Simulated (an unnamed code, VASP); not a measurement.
**KC: VASP beside the unnamed code**

```
CELL_PARAMETERS angstrom
7.99506 0.00000 0.00000
-3.99753 6.92392 0.00000
0.00000 0.00000 3.89020
ATOMIC_POSITIONS crystal
K 0.31109 0.31109 0.50000
K 0.68891 0.00000 0.50000
K 0.00000 0.68891 0.50000
C 0.89698 0.89698 0.00000
C 0.10302 0.00000 0.00000
C 0.00000 0.10302 0.00000
```

Alike in both runs: task relaxation of cell and atoms; functional PBE; k mesh 6 × 6 × 10; occupations gaussian, width 0.1 eV; no spin polarisation.

|  | VASP | unnamed code |
| --- | --- | --- |
| version | VASP 6.6.1 | unnamed code |
| potentials or method | VASP PAW PBE potentials, release 64 (K_sv, C) | scalar-relativistic, plane waves, PAW |
| plane-wave cutoff (eV) | 600 | 420 |
| valence electrons in the cell | 39 | 39 |

The unnamed code gave:

| Property | Result |
| --- | --- |
| gap on the k mesh at the Fermi level, each at its own relaxed structure (eV) | none |
| relaxed volume (Å³/atom) | 35.98 |
| relaxed length of the cell vector where the two differ most in proportion (Å) | 8.022 |

**Question.** Estimate VASP's values.

**Answer.** gap on the k mesh at the Fermi level, each at its own relaxed structure (eV): none; relaxed volume (Å³/atom): 35.86; relaxed length of the cell vector where the two differ most in proportion (Å): 8.001.

A gap of «none» marks a metal or a gap that the smearing closes.

Run times:

- unnamed code: 37 s of wall time on 1 thread of an Intel Xeon 6975P-C (Granite Rapids), started by `dft run input.yaml --threads 1 --pin off --max-ram 2560MiB --backend cpu --events-out ev --progress --plain --runs-dir out`.

Each time is that of a single run on a host shared with other jobs, which can slow it. The unnamed code's time covers its whole relaxation, of 4 steps. The unnamed code was a development build. These times show the scale of the cost.
